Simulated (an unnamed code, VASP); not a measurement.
## CaO: VASP beside the unnamed code

```xyz
2
Lattice="0.0000 2.3974 2.3974 2.3974 0.0000 2.3974 2.3974 2.3974 0.0000" Properties=species:S:1:pos:R:3 pbc="T T T"
Ca    0.0000    0.0000    0.0000
O     2.3974    2.3974    2.3974
```

Alike in both runs: functional r2SCAN; k mesh 6 × 6 × 6; occupations gaussian, width 0.02 eV; no spin polarisation.

The unnamed code relaxed the structure, and its values are those at the end. VASP's run is a single point on that final structure, the one shown.

```csv
,VASP,unnamed code
version,VASP 6.6.1,unnamed code
potentials or method,"VASP PAW PBE potentials, release 64 (Ca_sv, O)","scalar-relativistic, plane waves, PAW"
plane-wave cutoff (eV),660,500
valence electrons in the cell,16,16
```

```tsv
	VASP	unnamed code	unnamed code less VASP
gap on the k mesh at the Fermi level (eV)	4.19	4.20	+0.010
least direct gap on the mesh (eV)	4.56	4.57	+0.013
pressure (GPa)	0.9	0.0	-0.90
```

VASP's potentials were made for PBE, not for r2SCAN. With one functional, cell and mesh, what is left measures potentials, basis and numerics.

Run times:

|  | VASP | unnamed code |
| --- | --- | --- |
| wall time | not given | 4.6 s |
| run on | 1 core | 2 threads |
| processor | Intel Xeon 8259CL | Intel Xeon Platinum 8488C (Sapphire Rapids) |
| launch command | `mpirun -np 1 vasp_std > vasp.out` | `dft run input.yaml --threads 2 --pin off --max-ram 6144MiB --backend cpu --events-out ev --progress --plain --runs-dir out` |

Each time is that of a single run on a host shared with other jobs, which can slow it. The unnamed code's time covers its whole relaxation, of 5 steps. The unnamed code was a development build.
